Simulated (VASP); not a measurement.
# AgI (F-43m) in VASP: further runs, part 2 of 2

VASP 6.6.1. Earlier steps stand in the parts before.

### 5 Single point, PBE

This run uses another cell than the first one, of 35.94 Å³/atom, 1.104 times its volume.

INCAR

```
SYSTEM = AgI
  PREC = Accurate
  ENCUT = 500
  EDIFF = 1E-6
  ISMEAR = -1
  SIGMA = 0.05
  LREAL = .False.
  LASPH = .True.
  NELM = 120
  ALGO = Normal
  ISIF = 2
  LWAVE = .False.
  LCHARG = .True.
  GGA = PE
  LELF = .True.
  LVHAR = .True.
  NBANDS = 16
  GGA_COMPAT = .False.
```

KPOINTS

```
Automatic mesh
0
Gamma
  7 7 7
  0 0 0
```

POSCAR

```
AgI
1.0
    0.0000000000      3.2999768998      3.2999768998
    3.2999768998      0.0000000000      3.2999768998
    3.2999768998      3.2999768998      0.0000000000
I Ag
1 1
Direct
    0.7500000000      0.7500000000      0.7500000000
    0.0000000000      0.0000000000      0.0000000000
```

Potentials or basis: VASP PAW PBE potentials, release 64 (I, Ag).

On the command line:

```
cat potpaw_PBE.64/I/POTCAR potpaw_PBE.64/Ag/POTCAR > POTCAR
mpirun -np 1 vasp_std > vasp.out
```

OUTCAR:

```text
SYSTEM = AgI
   PREC = Accurate
   ENCUT = 500
   EDIFF = 1E-6
   ISMEAR = -1
   LREAL = .False.
   LASPH = .True.
   NELM = 120
   ISIF = 2
   GGA = PE

 ion  position               nearest neighbor table
   1  0.750  0.750  0.750-   2 2.86   2 2.86   2 2.86   2 2.86
   2  0.000  0.000  0.000-   1 2.86   1 2.86   1 2.86   1 2.86

  LATTYP: Found a face centered cubic cell.
 ALAT       =     6.5999537996

  Lattice vectors:

 A1 = (   0.0000000000,   3.2999768998,   3.2999768998)
 A2 = (   3.2999768998,   0.0000000000,   3.2999768998)
 A3 = (   3.2999768998,   3.2999768998,   0.0000000000)

Analysis of symmetry for initial positions (statically):
=====================================================================
 Subroutine PRICEL returns:
 Original cell was already a primitive cell.

 Routine SETGRP: Setting up the symmetry group for a
 face centered cubic supercell.

 Subroutine GETGRP returns: Found 24 space group operations
 (whereof 24 operations were pure point group operations)
 out of a pool of 48 trial point group operations.

The static configuration has the point symmetry T_d .

Analysis of symmetry for dynamics (positions and initial velocities):
=====================================================================
 Subroutine PRICEL returns:
 Original cell was already a primitive cell.

 Routine SETGRP: Setting up the symmetry group for a
 face centered cubic supercell.

 Subroutine GETGRP returns: Found 24 space group operations
 (whereof 24 operations were pure point group operations)
 out of a pool of 48 trial point group operations.

The dynamic configuration has the point symmetry T_d .

 Subroutine INISYM returns: Found 24 space group operations
 (whereof 24 operations are pure point group operations),
 and found     1 'primitive' translations

----------------------------------------------------------------------------------------

                                     Primitive cell

  volume of cell :      71.8725

  direct lattice vectors                    reciprocal lattice vectors
     0.000000000  3.299976900  3.299976900    -0.151516212  0.151516212  0.151516212
     3.299976900  0.000000000  3.299976900     0.151516212 -0.151516212  0.151516212
     3.299976900  3.299976900  0.000000000     0.151516212  0.151516212 -0.151516212

  length of vectors
     4.666872087  4.666872087  4.666872087     0.262433778  0.262433778  0.262433778

  position of ions in fractional coordinates (direct lattice)
     0.750000000  0.750000000  0.750000000
     0.000000000  0.000000000  0.000000000

  ion indices of the primitive-cell ions
   primitive index   ion index
                 1           1
                 2           2

----------------------------------------------------------------------------------------

 KPOINTS: Automatic mesh

Automatic generation of k-mesh.
 Grid dimensions read from file:
 generate k-points for:    7    7    7

 Generating k-lattice:

  Cartesian coordinates                     Fractional coordinates (reciprocal lattice)
    -0.021645173  0.021645173  0.021645173     0.142857143  0.000000000  0.000000000
     0.021645173 -0.021645173  0.021645173     0.000000000  0.142857143  0.000000000
     0.021645173  0.021645173 -0.021645173     0.000000000  0.000000000  0.142857143

  Length of vectors
     0.037490540  0.037490540  0.037490540

  Shift w.r.t. Gamma in fractional coordinates (k-lattice)
     0.000000000  0.000000000  0.000000000

 Subroutine IBZKPT returns following result:
 ===========================================

 Found     20 irreducible k-points:

 Following reciprocal coordinates:
            Coordinates               Weight
  0.000000  0.000000  0.000000      1.000000
  0.142857  0.000000  0.000000      8.000000
  0.285714  0.000000  0.000000      8.000000
  0.428571  0.000000  0.000000      8.000000
  0.142857  0.142857  0.000000      6.000000
  0.285714  0.142857  0.000000     24.000000
[... 12 lines left out ...]
 -0.428571  0.428571  0.142857     24.000000
 -0.285714  0.428571  0.142857     24.000000
   k-points           NKPTS =     20   k-points in BZ     NKDIM =     20   number of bands    NBANDS=     16
   number of dos      NEDOS =    301   number of ions     NIONS =      2
   total plane-waves  NPLWV =  46656
   dimension x,y,z NGX =    36 NGY =   36 NGZ =   36
   dimension x,y,z NGXF=    72 NGYF=   72 NGZF=   72
   ions per type =               1   1
   NGX,Y,Z   is equivalent  to a cutoff of  12.82, 12.82, 12.82 a.u.
   NGXF,Y,Z  is equivalent  to a cutoff of  25.65, 25.65, 25.65 a.u.
 SYSTEM =  AgI
   PREC   = accura    normal or accurate (medium, high low for compatibility)
   ISTART =      0    job   : 0-new  1-cont  2-samecut
   ICHARG =      2    charge: 1-file 2-atom 10-const
   ISPIN  =      1    spin polarized calculation?
   LNONCOLLINEAR =      F non collinear calculations
   LSORBIT =      F    spin-orbit coupling
   LASPH  =      T    aspherical Exc in radial PAW
   ENCUT  =  500.0 eV  36.75 Ry    6.06 a.u.   8.51  8.51  8.51*2*pi/ulx,y,z
   NELM   =    120;   NELMIN=  2; NELMDL= -5     # of ELM steps
   EDIFF  = 0.1E-05   stopping-criterion for ELM
   LREAL  =      F    real-space projection
   EDIFFG = 0.1E-04   stopping-criterion for IOM
   NSW    =      0    number of steps for IOM
   IBRION =     -1    ionic relax: 0-MD 1-quasi-New 2-CG
   NFREE  =      0    steps in history (QN), initial steepest desc. (CG)
   ISIF   =      2    stress and relaxation
   ISYM   =      2    0-nonsym 1-usesym 2-fastsym
   POTIM  = 0.5000    time-step for ionic-motion
   TEBEG  =    0.0;   TEEND  =   0.0 temperature during run
   PSTRESS=    0.0 pullay stress
   NELECT =      18.0000    total number of electrons
   NUPDOWN=      -1.0000    fix difference up-down
   EMIN   =  10.00;   EMAX   =-10.00  energy-range for DOS
   EFERMI =   0.00;   METHOD = LEGACY
   ISMEAR =    -1;   SIGMA  =   0.05  broadening in eV -4-tet -1-fermi 0-gaus
   EFERMI_NEDOS =   21; number of points for ismear=-14 and -15
   IALGO  =     38    algorithm
   IMIX   =      4    mixing-type and parameters
     AMIX     =   0.40;   BMIX     =  1.00
     AMIX_MAG =   1.60;   BMIX_MAG =  1.00
  volume/ion in A,a.u.               =      35.94       242.51
  Fermi-wavevector in a.u.,A,eV,Ry     =   1.031917  1.950040 14.488201  1.064853
  Thomas-Fermi vector in A             =   2.166089
   LORBIT       =      0    0 simple, 1 ext, 2 COOP (PROOUT), +10 PAW based schemes
   GGA     = PE    functional components
   LHFCALC =     F    Hartree Fock is set to
   AEXX    =    0.0000 exact exchange contribution
   IVDW    =     0    specifies the selected vdW correction
   LEPSILON=     F    determine dielectric tensor
   LRPA    =     F    only Hartree local field effects (RPA)
 non-spin polarized calculation
  energy-cutoff  :      500.00
  volume of cell :       71.87
 maximum number of plane-waves:      1841
 NGX is ok and might be reduce to    36
   NGX = 17   NGY = 17   NGZ = 17

 number of electron      18.0000003 magnetization

 Free energy of the ion-electron system (eV)
  ---------------------------------------------------
  ext. energy  EPLUGINS =         0.00000000
  ---------------------------------------------------
  free energy    TOTEN  =        -4.79113928 eV

  energy without entropy =       -4.79113925  energy(sigma->0) =       -4.79113926

 E-fermi :   3.3147     XC(G=0):  -8.2075

 val. band max:        2.6052349993   @ k =   0.0000   0.0000   0.0000
 cond. band min:       3.9492916763   @ k =   0.0000   0.0000   0.0000
 fundamental gap:      1.3440566770
 Fermi energy:         3.3147436913

 k-point     1 :       0.0000    0.0000    0.0000
  band No.  band energies     occupation
      1      -9.9395      2.00000
      2      -1.3320      2.00000
      3      -1.3320      2.00000
      4      -1.3320      2.00000
      5      -0.2657      2.00000
      6      -0.2657      2.00000
[... 8 lines left out ...]
     15      12.5961      0.00000
     16      12.5961      0.00000
[... 343 lines left out ...]
 k-point    20 :      -0.2857    0.4286    0.1429
  band No.  band energies     occupation
      1      -9.6093      2.00000
      2      -1.2814      2.00000
      3      -1.0477      2.00000
      4      -0.8616      2.00000
      5      -0.3219      2.00000
      6      -0.1472      2.00000
[... 8 lines left out ...]
     15      13.2276      0.00000
     16      14.7895      0.00000

------------------------ aborting loop because EDIFF is reached ----------------------------------------

  FORCE on cell =-STRESS in cart. coord.  units (eV):
  Direction    XX          YY          ZZ          XY          YZ          ZX
  --------------------------------------------------------------------------------------
  -------------------------------------------------------------------------------------
  Total        0.1366819      0.1366819      0.1366819     -0.0000000      0.0000000      0.0000000
  in kB        3.0469056      3.0469056      3.0469056     -0.0000000      0.0000000      0.0000000
  external PRESSURE =       3.0469056 kB  Pullay stress =       0.0000000 kB

 VOLUME and BASIS-vectors are now :
 -----------------------------------------------------------------------------
  energy-cutoff  :      500.00
  volume of cell :       71.87
      direct lattice vectors                 reciprocal lattice vectors
     0.000000000  3.299976900  3.299976900    -0.151516212  0.151516212  0.151516212
     3.299976900  0.000000000  3.299976900     0.151516212 -0.151516212  0.151516212
     3.299976900  3.299976900  0.000000000     0.151516212  0.151516212 -0.151516212

 POSITION                                       TOTAL-FORCE (eV/Angst)
 -----------------------------------------------------------------------------------
      4.94997      4.94997      4.94997        -0.000000     -0.000000     -0.000000
      0.00000      0.00000      0.00000         0.000000      0.000000      0.000000
 -----------------------------------------------------------------------------------
    total drift:                                0.000000      0.000000      0.000000

  FREE ENERGIE OF THE ION-ELECTRON SYSTEM (eV)
  ---------------------------------------------------
  free  energy   TOTEN  =        -4.7911392759 eV

  energy  without entropy=       -4.7911392491  energy(sigma->0) =       -4.79113926
```

OSZICAR:

```text
N       E                     dE             d eps       ncg     rms          rms(c)
DAV:   1     0.908262349041E+02    0.90826E+02   -0.74102E+03   640   0.906E+02
DAV:   2    -0.145982872614E+01   -0.92286E+02   -0.86415E+02   784   0.192E+02
DAV:   3    -0.482232759405E+01   -0.33625E+01   -0.33533E+01   816   0.379E+01
DAV:   4    -0.487336360291E+01   -0.51036E-01   -0.51034E-01   960   0.442E+00
DAV:   5    -0.487349365814E+01   -0.13006E-03   -0.13005E-03   840   0.220E-01    0.464E+00
DAV:   6    -0.479102355653E+01    0.82470E-01   -0.22267E-01   728   0.660E+00    0.354E+00
DAV:   7    -0.479047241253E+01    0.55114E-03   -0.42626E-02   728   0.121E+00    0.154E+00
DAV:   8    -0.479084505062E+01   -0.37264E-03   -0.26075E-03   776   0.452E-01    0.258E-01
DAV:   9    -0.479105999631E+01   -0.21495E-03   -0.41257E-04   816   0.234E-01    0.573E-02
DAV:  10    -0.479110027377E+01   -0.40277E-04   -0.27473E-05   800   0.534E-02    0.206E-02
DAV:  11    -0.479113965932E+01   -0.39386E-04   -0.51691E-05   768   0.496E-02    0.140E-02
DAV:  12    -0.479113927587E+01    0.38345E-06   -0.23370E-06   776   0.147E-02
   1 F= -.47911393E+01 E0= -.47911393E+01  d E =-.267576E-07
```

stdout:

```text
POSCAR found type information on POSCAR I Ag
 POSCAR found :  2 types and       2 ions
 scaLAPACK will be used
 LDA part: xc-table for (Slater+PW92), standard interpolation
 POSCAR, INCAR and KPOINTS ok, starting setup
 FFT: planning ... GRIDC
 FFT: planning ... GRID_SOFT
 FFT: planning ... GRID
 WAVECAR not read
 entering main loop
```

Run time: 39 s. Hardware: 1 thread of Intel Xeon 8259CL, shared host; peak memory 0.21 GiB.

Results:

```yaml
Free_energy: -4.7911 eV
Pressure: 0.3 GPa
Band_gap_on_the_k_mesh: 1.34 eV, direct
```

Caveat: spin-orbit coupling is left out, which moves the levels of the heavy elements.

### 6 The runs side by side

```tsv
cell	gap on the mesh (eV)	pressure (GPa)
a = 4.515 Å, angles 60.0°, 2 atoms	1.34	3.9
a = 4.546 Å, angles 60.0°, 2 atoms	1.34	3.0
a = 4.607 Å, angles 60.0°, 2 atoms	1.34	1.5
a = 4.667 Å, angles 60.0°, 2 atoms	1.34	0.3
```

Alike in all rows: task single point; level PBE; potentials or basis VASP PAW PBE potentials, release 64 (I, Ag); no spin polarisation; k mesh 7 × 7 × 7; cutoff (eV) 500; smearing fermi-dirac 0.05 eV.

Caveats: spin-orbit coupling is left out, which moves the levels of the heavy elements.

Absolute energies hang on the potentials; compare differences alone.
